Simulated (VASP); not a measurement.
# Co (Fm-3m) in VASP: a series of runs

The runs below take Co through single point, relaxation of cell and atoms, with RPBE.

Everything below comes from runs of VASP 6.6.1. Logs are shortened: lines on timing, memory, paths and dates and some standing lists are left out, and cuts for length are marked.

## 1. The cell of the first run

The structure is cubic, space group Fm-3m (No. 225). The conventional cell has a = 3.620 Å, b = 3.620 Å, c = 3.620 Å, α = 90.00°, β = 90.00°, γ = 90.00°. Co (site symmetry m-3m) has 12 Co at 2.56 Å within 3.4 Å.

## 2. Single point, RPBE (volume scaled by 1.12)

File INCAR:

```
SYSTEM = Co
ALGO = Normal ; EDIFF = 1E-6
ENCUT = 600 ; GGA = RP
GGA_COMPAT = .False. ; ISIF = 2
ISMEAR = -1 ; LASPH = .True.
LCHARG = .False. ; LREAL = .False.
LWAVE = .False. ; NBANDS = 10
NELM = 120 ; PREC = Accurate
SIGMA = 0.1
```

File KPOINTS:

```
k-points
0
Gamma
  17 17 17
  0 0 0
```

File POSCAR:

```
Co
1.0
    0.0000000000      1.8098765424      1.8098765424
    1.8098765424      0.0000000000      1.8098765424
    1.8098765424      1.8098765424      0.0000000000
Co
1
Direct
    0.0000000000      0.0000000000      0.0000000000
```

Potentials or basis: VASP PAW PBE potentials, release 64 (Co).

Launch:

```console
cat potpaw_PBE.64/Co/POTCAR > POTCAR
mpirun -np 1 vasp_std > vasp.out
```

OUTCAR:

```text
SYSTEM = Co
   EDIFF = 1E-6
   ENCUT = 600
   GGA = RP
   ISIF = 2
   ISMEAR = -1
   LASPH = .True.
   LREAL = .False.
   NELM = 120
   PREC = Accurate

 ion  position               nearest neighbor table
   1  0.000  0.000  0.000-

  LATTYP: Found a face centered cubic cell.
 ALAT       =     3.6197530848

  Lattice vectors:

 A1 = (   0.0000000000,   1.8098765424,   1.8098765424)
 A2 = (   1.8098765424,   0.0000000000,   1.8098765424)
 A3 = (   1.8098765424,   1.8098765424,   0.0000000000)

Analysis of symmetry for initial positions (statically):
=====================================================================
 Subroutine PRICEL returns:
 Original cell was already a primitive cell.

 Routine SETGRP: Setting up the symmetry group for a
 face centered cubic supercell.

 Subroutine GETGRP returns: Found 48 space group operations
 (whereof 48 operations were pure point group operations)
 out of a pool of 48 trial point group operations.

The static configuration has the point symmetry O_h .

Analysis of symmetry for dynamics (positions and initial velocities):
=====================================================================
 Subroutine PRICEL returns:
 Original cell was already a primitive cell.

 Routine SETGRP: Setting up the symmetry group for a
 face centered cubic supercell.

 Subroutine GETGRP returns: Found 48 space group operations
 (whereof 48 operations were pure point group operations)
 out of a pool of 48 trial point group operations.

The dynamic configuration has the point symmetry O_h .

 Subroutine INISYM returns: Found 48 space group operations
 (whereof 48 operations are pure point group operations),
 and found     1 'primitive' translations

----------------------------------------------------------------------------------------

                                     Primitive cell

  volume of cell :      11.8571

  direct lattice vectors                    reciprocal lattice vectors
     0.000000000  1.809876542  1.809876542    -0.276261937  0.276261937  0.276261937
     1.809876542  0.000000000  1.809876542     0.276261937 -0.276261937  0.276261937
     1.809876542  1.809876542  0.000000000     0.276261937  0.276261937 -0.276261937

  length of vectors
     2.559551952  2.559551952  2.559551952     0.478499712  0.478499712  0.478499712

  position of ions in fractional coordinates (direct lattice)
     0.000000000  0.000000000  0.000000000

  ion indices of the primitive-cell ions
   primitive index   ion index
                 1           1

----------------------------------------------------------------------------------------

 KPOINTS: k-points

Automatic generation of k-mesh.
 Grid dimensions read from file:
 generate k-points for:   17   17   17

 Generating k-lattice:

  Cartesian coordinates                     Fractional coordinates (reciprocal lattice)
    -0.016250702  0.016250702  0.016250702     0.058823529  0.000000000  0.000000000
     0.016250702 -0.016250702  0.016250702     0.000000000  0.058823529  0.000000000
     0.016250702  0.016250702 -0.016250702     0.000000000  0.000000000  0.058823529

  Length of vectors
     0.028147042  0.028147042  0.028147042

  Shift w.r.t. Gamma in fractional coordinates (k-lattice)
     0.000000000  0.000000000  0.000000000

 Subroutine IBZKPT returns following result:
 ===========================================

 Found    165 irreducible k-points:

 Following reciprocal coordinates:
            Coordinates               Weight
  0.000000  0.000000  0.000000      1.000000
  0.058824  0.000000  0.000000      8.000000
  0.117647  0.000000  0.000000      8.000000
  0.176471  0.000000  0.000000      8.000000
  0.235294  0.000000  0.000000      8.000000
  0.294118  0.000000  0.000000      8.000000
[... 16 lines left out ...]
 -0.176471  0.058824  0.000000     24.000000
 -0.117647  0.058824  0.000000     24.000000
 [... further k-points ...]
   k-points           NKPTS =    165   k-points in BZ     NKDIM =    165   number of bands    NBANDS=     10
   number of dos      NEDOS =    301   number of ions     NIONS =      1
   total plane-waves  NPLWV =   8000
   dimension x,y,z NGX =    20 NGY =   20 NGZ =   20
   dimension x,y,z NGXF=    40 NGYF=   40 NGZF=   40
   ions per type =               1
   NGX,Y,Z   is equivalent  to a cutoff of  12.99, 12.99, 12.99 a.u.
   NGXF,Y,Z  is equivalent  to a cutoff of  25.98, 25.98, 25.98 a.u.
 SYSTEM =  Co
   PREC   = accura    normal or accurate (medium, high low for compatibility)
   ISTART =      0    job   : 0-new  1-cont  2-samecut
   ICHARG =      2    charge: 1-file 2-atom 10-const
   ISPIN  =      1    spin polarized calculation?
   LNONCOLLINEAR =      F non collinear calculations
   LSORBIT =      F    spin-orbit coupling
   LASPH  =      T    aspherical Exc in radial PAW
   ENCUT  =  600.0 eV  44.10 Ry    6.64 a.u.   5.11  5.11  5.11*2*pi/ulx,y,z
   NELM   =    120;   NELMIN=  2; NELMDL= -5     # of ELM steps
   EDIFF  = 0.1E-05   stopping-criterion for ELM
   LREAL  =      F    real-space projection
   EDIFFG = 0.1E-04   stopping-criterion for IOM
   NSW    =      0    number of steps for IOM
   IBRION =     -1    ionic relax: 0-MD 1-quasi-New 2-CG
   NFREE  =      0    steps in history (QN), initial steepest desc. (CG)
   ISIF   =      2    stress and relaxation
   ISYM   =      2    0-nonsym 1-usesym 2-fastsym
   POTIM  = 0.5000    time-step for ionic-motion
   TEBEG  =    0.0;   TEEND  =   0.0 temperature during run
   PSTRESS=    0.0 pullay stress
   NELECT =       9.0000    total number of electrons
   NUPDOWN=      -1.0000    fix difference up-down
   EMIN   =  10.00;   EMAX   =-10.00  energy-range for DOS
   EFERMI =   0.00;   METHOD = LEGACY
   ISMEAR =    -1;   SIGMA  =   0.10  broadening in eV -4-tet -1-fermi 0-gaus
   EFERMI_NEDOS =   21; number of points for ismear=-14 and -15
   IALGO  =     38    algorithm
   IMIX   =      4    mixing-type and parameters
     AMIX     =   0.40;   BMIX     =  1.00
     AMIX_MAG =   1.60;   BMIX_MAG =  1.00
  volume/ion in A,a.u.               =      11.86        80.02
  Fermi-wavevector in a.u.,A,eV,Ry     =   1.493356  2.822034 30.342522  2.230112
  Thomas-Fermi vector in A             =   2.605767
   LORBIT       =      0    0 simple, 1 ext, 2 COOP (PROOUT), +10 PAW based schemes
   GGA     = RP    functional components
   LHFCALC =     F    Hartree Fock is set to
   AEXX    =    0.0000 exact exchange contribution
   IVDW    =     0    specifies the selected vdW correction
   LEPSILON=     F    determine dielectric tensor
   LRPA    =     F    only Hartree local field effects (RPA)
 non-spin polarized calculation
  energy-cutoff  :      600.00
  volume of cell :       11.86
 maximum number of plane-waves:       411
   NGX = 11   NGY = 11   NGZ = 11

 number of electron       9.0000002 magnetization

 Free energy of the ion-electron system (eV)
  ---------------------------------------------------
  ext. energy  EPLUGINS =         0.00000000
  ---------------------------------------------------
  free energy    TOTEN  =        -6.22734334 eV

  energy without entropy =       -6.13284255  energy(sigma->0) =       -6.18009294

 E-fermi :   8.9549     XC(G=0): -12.7907

 val. band max:        8.9512778398   @ k =  -0.3529   0.2941   0.0000
 cond. band min:       8.9552916067   @ k =   0.4118   0.2353   0.0588
 fundamental gap:      0.0040137669
 Fermi energy:         8.9548805166

 k-point     1 :       0.0000    0.0000    0.0000
  band No.  band energies     occupation
      1       0.7829      2.00000
      2       7.4138      2.00000
      3       7.4138      2.00000
      4       7.4138      2.00000
      5       8.4979      1.97949
      6       8.4979      1.97949
      7      31.3342      0.00000
      8      35.3494      0.00000
      9      35.3494      0.00000
     10      35.3494      0.00000

 k-point     2 :       0.0588    0.0000    0.0000
  band No.  band energies     occupation
      1       0.9118      2.00000
      2       7.3763      2.00000
      3       7.4444      2.00000
      4       7.4444      2.00000
      5       8.4844      1.98205
      6       8.4844      1.98205
      7      31.0055      0.00000
      8      33.7635      0.00000
      9      35.0770      0.00000
     10      35.0770      0.00000

 k-point     3 :       0.1176    0.0000    0.0000
  band No.  band energies     occupation
      1       1.2922      2.00000
      2       7.2756      2.00000
      3       7.5223      2.00000
      4       7.5223      2.00000
      5       8.4579      1.98620
      6       8.4579      1.98620
      7      29.2853      0.00000
      8      32.5196      0.00000
      9      34.5411      0.00000
     10      34.5411      0.00000

 k-point     4 :       0.1765    0.0000    0.0000
  band No.  band energies     occupation
      1       1.9020      2.00000
      2       7.1458      2.00000
      3       7.6015      2.00000
      4       7.6016      2.00000
      5       8.4626      1.98554
      6       8.4626      1.98554
      7      26.5940      0.00000
      8      32.0852      0.00000
      9      34.0147      0.00000
     10      34.0147      0.00000
[... 222 lines left out ...]
 k-point    22 :      -0.2353    0.0588    0.0000
  band No.  band energies     occupation
      1       3.0822      2.00000
      2       6.9839      2.00000
      3       7.5943      2.00000
      4       7.6582      2.00000
      5       8.4524      1.98694
      6       8.8030      1.64077
      7      22.9971      0.00000
      8      29.8673      0.00000
      9      33.1556      0.00000
     10      35.4236      0.00000

 k-point    23 :      -0.1765    0.0588    0.0000
  band No.  band energies     occupation
      1       2.2551      2.00000
      2       7.0591      2.00000
      3       7.6253      2.00000
      4       7.6632      2.00000
      5       8.3377      1.99584
      6       8.6292      1.92583
      7      25.7460      0.00000
      8      30.2996      0.00000
      9      33.7421      0.00000
     10      35.7048      0.00000

 k-point    24 :      -0.1176    0.0588    0.0000
  band No.  band energies     occupation
      1       1.5818      2.00000
      2       7.1892      2.00000
      3       7.5811      2.00000
      4       7.5839      2.00000
      5       8.3516      1.99522
      6       8.5418      1.96837
      7      28.4871      0.00000
      8      30.9085      0.00000
      9      34.0148      0.00000
     10      35.9440      0.00000

 [... further k-points ...]
[... 5 lines left out ...]
  --------------------------------------------------------------------------------------
  -------------------------------------------------------------------------------------
  Total       -1.4714584     -1.4714584     -1.4714584      0.0000000      0.0000000      0.0000000
  in kB     -198.8299147   -198.8299147   -198.8299147      0.0000000      0.0000000      0.0000000
  external PRESSURE =    -198.8299147 kB  Pullay stress =       0.0000000 kB

 VOLUME and BASIS-vectors are now :
 -----------------------------------------------------------------------------
  energy-cutoff  :      600.00
  volume of cell :       11.86
      direct lattice vectors                 reciprocal lattice vectors
     0.000000000  1.809876542  1.809876542    -0.276261937  0.276261937  0.276261937
     1.809876542  0.000000000  1.809876542     0.276261937 -0.276261937  0.276261937
     1.809876542  1.809876542  0.000000000     0.276261937  0.276261937 -0.276261937

 POSITION                                       TOTAL-FORCE (eV/Angst)
 -----------------------------------------------------------------------------------
      0.00000      0.00000      0.00000         0.000000      0.000000     -0.000000
 -----------------------------------------------------------------------------------
    total drift:                                0.000000      0.000000      0.000000

  FREE ENERGIE OF THE ION-ELECTRON SYSTEM (eV)
  ---------------------------------------------------
  free  energy   TOTEN  =        -6.2273433423 eV

  energy  without entropy=       -6.1328425460  energy(sigma->0) =       -6.18009294
```

Run time: 30 s. Hardware: 1 thread of Intel Xeon 8259CL, shared host; peak memory 0.14 GiB.

What came out:

* Free energy: -6.2273 eV
* Pressure: -19.9 GPa

Caveat: the cell differs from its parent crystal (volume scaled by 1.12); the PAW data sets were made with another functional, which shifts forces and pressure a little; the run has no spin polarisation. Spin polarisation is off, so any magnetic state and its effect on volume and gap are missing.

## 3. Relaxation of cell and atoms, RPBE

This run uses another cell than the first one, of 11.07 Å³/atom, 0.934 times its volume.

File INCAR:

```
SYSTEM = Co
  ALGO = Normal
  EDIFF = 1E-7
  EDIFFG = -0.01
  ENCUT = 600
  GGA = RP
  GGA_COMPAT = .FALSE.
  IBRION = 2
  ISIF = 3
  ISMEAR = -1
  LASPH = .TRUE.
  LCHARG = .FALSE.
  LREAL = .FALSE.
  LWAVE = .FALSE.
  NELM = 120
  NELMIN = 4
  NSW = 80
  PREC = Accurate
  SIGMA = 0.1
```

File KPOINTS:

```
k-points
0
G
  15 15 15
  0 0 0
```

File POSCAR:

```
Co
1.0
    0.0000000000      1.7691019796      1.7691019796
    1.7691019796      0.0000000000      1.7691019796
    1.7691019796      1.7691019796      0.0000000000
Co
1
Direct
    0.0000000000      0.0000000000      0.0000000000
```

Potentials or basis: VASP PAW PBE potentials, release 64 (Co).

Launch:

```console
cat potpaw_PBE.64/Co/POTCAR > POTCAR
mpirun -np 1 vasp_std > vasp.out
```

It took 52 s on 1 thread of Intel Xeon 8259CL, shared host; peak memory 0.14 GiB.

The run converged. Its results:

```yaml
Free_energy: -6.3180 eV
Relaxed_volume: 10.56 Å³/atom
Relaxed_cell: a = 2.463 Å, b = 2.463 Å, c = 2.463 Å, α = 60.00°, β = 60.00°, γ = 60.00°
Space_group_after_relaxing_to_0.05_Å: Fm-3m (No. 225)
Energy_gained_by_relaxing: 16.4 meV/atom
Ionic_steps: 3
Pressure_after_relaxing: -0.1 GPa
```

The path:
```csv
step,energy change (eV),largest force (eV/Å),pressure (GPa),volume (Å³)
1,0.0000,0.0000,-9.67,11.07
2,0.0038,0.0000,13.05,10.04
3,-0.0164,0.0000,-0.07,10.56
```

Final structure:
```
Co
1.0
     0.00000    1.74139    1.74139
     1.74139    0.00000    1.74139
     1.74139    1.74139    0.00000
Co
1
Direct
  0.00000 0.00000 0.00000
```

Levels at points of the mesh, in eV from the Fermi level:
```tsv
k point	band 1	band 2	band 3	band 4	band 5	band 6	band 7	band 8
(0.00, 0.00, 0.00)	-8.92	-1.83	-1.83	-1.83	-0.54	-0.54	23.31	28.17
```

Caveat: the PAW data sets were made with another functional, which shifts forces and pressure a little; the run has no spin polarisation.

## 4. Single point, RPBE

This run uses another cell than the first one, of 10.59 Å³/atom, 0.893 times its volume.

File INCAR:

```
SYSTEM = Co
ALGO = Normal ; EDIFF = 1E-6
ENCUT = 600 ; GGA = RP
GGA_COMPAT = .FALSE. ; ISIF = 2
ISMEAR = -1 ; LASPH = .TRUE.
LCHARG = .TRUE. ; LELF = .TRUE.
LREAL = .FALSE. ; LVHAR = .TRUE.
LWAVE = .FALSE. ; NBANDS = 10
NELM = 120 ; PREC = Accurate
SIGMA = 0.1
```

File KPOINTS:

```
k-points
0
G
  25 25 25
  0 0 0
```

File POSCAR:

```
Co
1.0
    0.0000000000      1.7427815101      1.7427815101
    1.7427815101      0.0000000000      1.7427815101
    1.7427815101      1.7427815101      0.0000000000
Co
1
Direct
    0.0000000000      0.0000000000      0.0000000000
```

Launch:

```console
cat potpaw_PBE.64/Co/POTCAR > POTCAR
mpirun -np 1 vasp_std > vasp.out
```

Wall time 78 s (1 thread of Intel Xeon 8259CL, shared host); peak memory 0.18 GiB.

It converged, with:

| Quantity | Value |
| --- | --- |
| Free energy | -6.3176 eV |
| Pressure | -0.6 GPa |

Levels at points of the mesh, in eV from the Fermi level:
| k point | band 2 | band 3 | band 4 | band 5 | band 6 | band 7 |
| --- | --- | --- | --- | --- | --- | --- |
| (0.00, 0.00, 0.00) | -1.83 | -1.83 | -1.83 | -0.54 | -0.54 | 23.29 |

Caveat: the PAW data sets were made with another functional, which shifts forces and pressure a little; the run has no spin polarisation.

## 5. The runs side by side

```csv
task,cell,k mesh,gap on the mesh (eV),pressure (GPa)
single point,"a = 2.560 Å, angles 60.0°, 1 atom",17 × 17 × 17,none,-19.9
relaxation of cell and atoms,"relaxed from a = 2.502 Å, angles 60.0°, 1 atom",15 × 15 × 15,none,-0.1
single point,"a = 2.465 Å, angles 60.0°, 1 atom",25 × 25 × 25,none,-0.6
```

Alike in all rows: level RPBE; potentials or basis VASP PAW PBE potentials, release 64 (Co); no spin polarisation; cutoff (eV) 600; smearing fermi-dirac 0.1 eV.

Caveats: the PAW data sets were made with another functional, which shifts forces and pressure a little; the run has no spin polarisation.

Absolute energies hang on the potentials; compare differences alone.
